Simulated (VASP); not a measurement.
# Ge in VASP: single point with LDA

Aim: the single point of Ge with LDA.

Everything below comes from runs of VASP 6.6.1. Logs are shortened: lines on timing, memory, paths and dates and some standing lists are left out, and cuts for length are marked.

## (1) The cell of the first run

The cell holds a slab with vacuum, 6 atoms: a = 3.975 Å, b = 5.622 Å, c = 19.975 Å, α = 90.00°, β = 90.00°, γ = 90.00°.

## (2) Single point, LDA

POSCAR reads:

```
Ge
1.0
    3.9751430018      0.0000000000      0.0000000000
    0.0000000000      5.6217011455      0.0000000000
    0.0000000000      0.0000000000     19.9751000000
Ge
6
Direct
    0.7500000000      0.1250000000      0.4004975444
    0.2500000000      0.8750000000      0.4004975444
    0.2500000000      0.6250000000      0.5000000000
    0.7500000000      0.3750000000      0.5000000000
    0.7500000000      0.1250000000      0.5995024556
    0.2500000000      0.8750000000      0.5995024556
```

INCAR.step1 reads:

```
  PREC = Accurate
  ENCUT = 520
  EDIFF = 1E-6
  ISMEAR = -1
  SIGMA = 0.02
  LREAL = False
  LASPH = True
  NELM = 100
  ALGO = Normal
  ISIF = 2
  LWAVE = False
  LCHARG = True
  LDIPOL = True
  IDIPOL = 3
  DIPOL = 0.5 0.5 0.500
  GGA = CA
  NBANDS = 51
```

KPOINTS.step1 reads:

```
regular mesh
0
Gamma
  8 6 1
```

INCAR.step2 reads:

```
  PREC = Accurate
  ENCUT = 520
  EDIFF = 1E-6
  ISMEAR = -5
  SIGMA = 0.02
  LREAL = False
  LASPH = True
  NELM = 100
  ALGO = Normal
  ISIF = 2
  LWAVE = False
  LCHARG = False
  LDIPOL = True
  IDIPOL = 3
  DIPOL = 0.5 0.5 0.500
  GGA = CA
  LORBIT = 11
  NEDOS = 2001
  ICHARG = 11
```

KPOINTS.step2 reads:

```
regular mesh
0
Gamma
  12 9 1
```

Potentials or basis: VASP PAW LDA potentials, release 64 (Ge_d).

Launch:

```console
cat potpaw_LDA.64/Ge_d/POTCAR > POTCAR
cp INCAR.step1 INCAR
cp KPOINTS.step1 KPOINTS
mpirun -np 1 vasp_std > vasp.out
cp INCAR.step2 INCAR
cp KPOINTS.step2 KPOINTS
mpirun -np 1 vasp_std > vasp.out
```

OUTCAR:

```text
PREC = Accurate
   ENCUT = 520
   EDIFF = 1E-6
   ISMEAR = -5
   LREAL = False
   LASPH = True
   NELM = 100
   ISIF = 2
   GGA = CA
   LORBIT = 11
   ICHARG = 11

 ion  position               nearest neighbor table
   1  0.750  0.125  0.400-   4 2.43   2 2.43   2 2.43
   2  0.250  0.875  0.400-   3 2.43   1 2.43   1 2.43
   3  0.250  0.625  0.500-   2 2.43   6 2.43   4 2.43   4 2.43
   4  0.750  0.375  0.500-   1 2.43   5 2.43   3 2.43   3 2.43
   5  0.750  0.125  0.600-   4 2.43   6 2.43   6 2.43
   6  0.250  0.875  0.600-   3 2.43   5 2.43   5 2.43

  LATTYP: Found a simple orthorhombic cell.
 ALAT       =     3.9751430018
 B/A-ratio  =     1.4142135624
 C/A-ratio  =     5.0250016140

  Lattice vectors:

 A1 = (   3.9751430018,   0.0000000000,   0.0000000000)
 A2 = (   0.0000000000,   5.6217011455,   0.0000000000)
 A3 = (   0.0000000000,   0.0000000000,  19.9751000000)

Analysis of symmetry for initial positions (statically):
=====================================================================
 Subroutine PRICEL returns:
 Original cell was already a primitive cell.

 Routine SETGRP: Setting up the symmetry group for a
 simple orthorhombic supercell.

 Subroutine GETGRP returns: Found  8 space group operations
 (whereof  4 operations were pure point group operations)
 out of a pool of  8 trial point group operations.

The static configuration has the point symmetry C_2h.
 The point group associated with its full space group is D_2h.

Analysis of symmetry for dynamics (positions and initial velocities):
=====================================================================
 Subroutine PRICEL returns:
 Original cell was already a primitive cell.

 Routine SETGRP: Setting up the symmetry group for a
 simple orthorhombic supercell.

 Subroutine GETGRP returns: Found  8 space group operations
 (whereof  4 operations were pure point group operations)
 out of a pool of  8 trial point group operations.

The dynamic configuration has the point symmetry C_2h.
 The point group associated with its full space group is D_2h.

 Subroutine INISYM returns: Found  8 space group operations
 (whereof  4 operations are pure point group operations),
 and found     1 'primitive' translations

----------------------------------------------------------------------------------------

                                     Primitive cell

  volume of cell :     446.3849

  direct lattice vectors                    reciprocal lattice vectors
     3.975143002  0.000000000  0.000000000     0.251563277  0.000000000  0.000000000
     0.000000000  5.621701146  0.000000000     0.000000000  0.177882099  0.000000000
     0.000000000  0.000000000 19.975100000     0.000000000  0.000000000  0.050062328

  length of vectors
     3.975143002  5.621701146 19.975100000     0.251563277  0.177882099  0.050062328

  position of ions in fractional coordinates (direct lattice)
     0.750000000  0.125000000  0.400497544
     0.250000000  0.875000000  0.400497544
     0.250000000  0.625000000  0.500000000
     0.750000000  0.375000000  0.500000000
     0.750000000  0.125000000  0.599502456
     0.250000000  0.875000000  0.599502456

  ion indices of the primitive-cell ions
   primitive index   ion index
                 1           1
                 2           2
                 3           3
                 4           4
                 5           5
                 6           6

----------------------------------------------------------------------------------------

 KPOINTS: regular mesh

Automatic generation of k-mesh.
 Grid dimensions read from file:
 generate k-points for:   12    9    1

 Generating k-lattice:

  Cartesian coordinates                     Fractional coordinates (reciprocal lattice)
     0.020963606  0.000000000  0.000000000     0.083333333  0.000000000  0.000000000
     0.000000000  0.019764678  0.000000000     0.000000000  0.111111111  0.000000000
     0.000000000  0.000000000  0.050062328     0.000000000  0.000000000  1.000000000

  Length of vectors
     0.020963606  0.019764678  0.050062328

  Shift w.r.t. Gamma in fractional coordinates (k-lattice)
     0.000000000  0.000000000  0.000000000

 TETIRR: Found    306 inequivalent tetrahedra from      648

 Subroutine IBZKPT returns following result:
 ===========================================

 Found     35 irreducible k-points:

 Following reciprocal coordinates:
            Coordinates               Weight
  0.000000  0.000000  0.000000      1.000000
  0.083333  0.000000  0.000000      2.000000
  0.166667  0.000000  0.000000      2.000000
  0.250000  0.000000  0.000000      2.000000
  0.333333  0.000000  0.000000      2.000000
  0.416667  0.000000  0.000000      2.000000
[... 16 lines left out ...]
  0.083333  0.333333  0.000000      4.000000
  0.166667  0.333333  0.000000      4.000000
 [... further k-points ...]
   k-points           NKPTS =     35   k-points in BZ     NKDIM =     35   number of bands    NBANDS=     50
   number of dos      NEDOS =   2001   number of ions     NIONS =      6
   total plane-waves  NPLWV = 189000
   dimension x,y,z NGX =    30 NGY =   42 NGZ =  150
   dimension x,y,z NGXF=    60 NGYF=   84 NGZF=  300
   ions per type =               6
   NGX,Y,Z   is equivalent  to a cutoff of  12.55, 12.42, 12.48 a.u.
   NGXF,Y,Z  is equivalent  to a cutoff of  25.09, 24.84, 24.97 a.u.
 SYSTEM =  unknown system
   PREC   = accura    normal or accurate (medium, high low for compatibility)
   ISTART =      0    job   : 0-new  1-cont  2-samecut
   ICHARG =     11    charge: 1-file 2-atom 10-const
   ISPIN  =      1    spin polarized calculation?
   LNONCOLLINEAR =      F non collinear calculations
   LSORBIT =      F    spin-orbit coupling
   LASPH  =      T    aspherical Exc in radial PAW
   ENCUT  =  520.0 eV  38.22 Ry    6.18 a.u.   7.39 10.45 37.14*2*pi/ulx,y,z
   NELM   =    100;   NELMIN=  2; NELMDL=  0     # of ELM steps
   EDIFF  = 0.1E-05   stopping-criterion for ELM
   LREAL  =      F    real-space projection
   EDIFFG = 0.1E-04   stopping-criterion for IOM
   NSW    =      0    number of steps for IOM
   IBRION =     -1    ionic relax: 0-MD 1-quasi-New 2-CG
   NFREE  =      0    steps in history (QN), initial steepest desc. (CG)
   ISIF   =      2    stress and relaxation
   ISYM   =      2    0-nonsym 1-usesym 2-fastsym
   POTIM  = 0.5000    time-step for ionic-motion
   TEBEG  =    0.0;   TEEND  =   0.0 temperature during run
   PSTRESS=    0.0 pullay stress
   NELECT =      84.0000    total number of electrons
   NUPDOWN=      -1.0000    fix difference up-down
   EMIN   =  10.00;   EMAX   =-10.00  energy-range for DOS
   EFERMI =   0.00;   METHOD = LEGACY
   ISMEAR =    -5;   SIGMA  =   0.02  broadening in eV -4-tet -1-fermi 0-gaus
   EFERMI_NEDOS =   21; number of points for ismear=-14 and -15
   IALGO  =     38    algorithm
   IMIX   =      4    mixing-type and parameters
     AMIX     =   0.40;   BMIX     =  1.00
     AMIX_MAG =   1.60;   BMIX_MAG =  1.00
  volume/ion in A,a.u.               =      74.40       502.06
  Fermi-wavevector in a.u.,A,eV,Ry     =   0.938134  1.772816 11.974419  0.880095
  Thomas-Fermi vector in A             =   2.065315
   LORBIT       =     11    0 simple, 1 ext, 2 COOP (PROOUT), +10 PAW based schemes
   GGA     = CA    functional components
   LHFCALC =     F    Hartree Fock is set to
   AEXX    =    0.0000 exact exchange contribution
   IVDW    =     0    specifies the selected vdW correction
   LEPSILON=     F    determine dielectric tensor
   LRPA    =     F    only Hartree local field effects (RPA)
 non-spin polarized calculation
 Fermi weights with tetrahedron method with Bloechl corrections
  energy-cutoff  :      520.00
  volume of cell :      446.38
 maximum number of plane-waves:     12065
 NGX is ok and might be reduce to    30

 number of electron      84.0000030 magnetization

 dipolmoment           0.000000      0.000000     -0.000000 electrons x Angstroem

 Free energy of the ion-electron system (eV)
  ---------------------------------------------------
  ext. energy  EPLUGINS =         0.00000000
  ---------------------------------------------------
  free energy    TOTEN  =       -27.51428910 eV

  energy without entropy =      -27.51428910  energy(sigma->0) =      -27.51428910

 E-fermi :  -2.0055     XC(G=0):  -3.9535

 val. band max:       -1.9691728338   @ k =   0.0000   0.0000   0.0000
 cond. band min:      -2.0647967355   @ k =   0.0000   0.4444   0.0000
 fundamental gap:     -0.0956239017
 Fermi energy:        -2.0054811372

 k-point     1 :       0.0000    0.0000    0.0000
  band No.  band energies     occupation
      1     -26.7139      2.00000
      2     -26.7065      2.00000
      3     -26.6988      2.00000
      4     -26.6545      2.00000
      5     -26.6444      2.00000
      6     -26.6093      2.00000
[... 42 lines left out ...]
     49       1.6737      0.00000
     50       2.4564      0.00000

 k-point     2 :       0.0833    0.0000    0.0000
  band No.  band energies     occupation
      1     -26.7137      2.00000
      2     -26.7063      2.00000
      3     -26.7017      2.00000
      4     -26.6600      2.00000
      5     -26.6398      2.00000
      6     -26.6055      2.00000
[... 1158 lines left out ...]
 k-point    24 :       0.1667    0.3333    0.0000
  band No.  band energies     occupation
      1     -26.7117      2.00000
      2     -26.7068      2.00000
      3     -26.6973      2.00000
      4     -26.6779      2.00000
      5     -26.6235      2.00000
      6     -26.6081      2.00000
[... 42 lines left out ...]
     49       2.4724      0.00000
     50       2.5923      0.00000

 [... further k-points ...]

------------------------ aborting loop because EDIFF is reached ----------------------------------------

 vacuum level on the upper side and lower side of the slab       (xc-potential included)        -0.104        -0.104

  FORCE on cell =-STRESS in cart. coord.  units (eV):
  Direction    XX          YY          ZZ          XY          YZ          ZX
  --------------------------------------------------------------------------------------
  -------------------------------------------------------------------------------------
  Total       -1.3627570     -0.9646348     -1.1037389      0.0000000      0.0000000      0.0000000
  in kB       -4.8912462     -3.4622949     -3.9615711      0.0000000      0.0000000      0.0000000
  external PRESSURE =      -4.1050374 kB  Pullay stress =       0.0000000 kB

 VOLUME and BASIS-vectors are now :
 -----------------------------------------------------------------------------
  energy-cutoff  :      520.00
  volume of cell :      446.38
      direct lattice vectors                 reciprocal lattice vectors
     3.975143002  0.000000000  0.000000000     0.251563277  0.000000000  0.000000000
     0.000000000  5.621701146  0.000000000     0.000000000  0.177882099  0.000000000
     0.000000000  0.000000000 19.975100000     0.000000000  0.000000000  0.050062328

 POSITION                                       TOTAL-FORCE (eV/Angst)
 -----------------------------------------------------------------------------------
      2.98136      0.70271      7.99998        -0.000000     -0.388667      0.088255
      0.99379      4.91899      7.99998        -0.000000      0.388667      0.088255
      0.99379      3.51356      9.98755        -0.000000      0.047782     -0.000000
      2.98136      2.10814      9.98755        -0.000000     -0.047782     -0.000000
      2.98136      0.70271     11.97512         0.000000     -0.388667     -0.088255
      0.99379      4.91899     11.97512        -0.000000      0.388667     -0.088255
 -----------------------------------------------------------------------------------
    total drift:                                0.000000      0.000000     -0.000000

  FREE ENERGIE OF THE ION-ELECTRON SYSTEM (eV)
  ---------------------------------------------------
  free  energy   TOTEN  =       -27.5142890967 eV

  energy  without entropy=      -27.5142890967  energy(sigma->0) =      -27.51428910

 vacuum level on the upper side and lower side of the slab         2.677         2.677

 total charge

# of ion       s       p       d       tot
------------------------------------------
    1        1.206   1.119  10.006  12.331
    2        1.206   1.119  10.006  12.331
    3        1.175   1.218  10.029  12.423
    4        1.175   1.218  10.029  12.423
    5        1.206   1.119  10.006  12.331
    6        1.206   1.119  10.006  12.331
--------------------------------------------------
tot          7.174   6.914  60.083  74.171
```

It took 22 min on 1 thread of Oxide Virtual Turin-like, shared host; peak memory 0.61 GiB.

What came out:

- Valence electrons inside the program's atomic spheres: Ge 12.33, 12.42 (each value once)

Levels at points of the mesh, in eV from the Fermi level:
```
           k point  band 38  band 39  band 40  band 41  band 42  band 43  band 44  band 45  band 46  band 47
(0.00, 0.00, 0.00)    -2.24    -1.94    -0.98    -0.73     0.04     0.40     1.51     1.75     2.41     2.49
(0.50, 0.00, 0.00)    -3.12    -2.32    -2.32    -0.81    -0.81     0.34     0.34     2.21     2.21     2.75
```
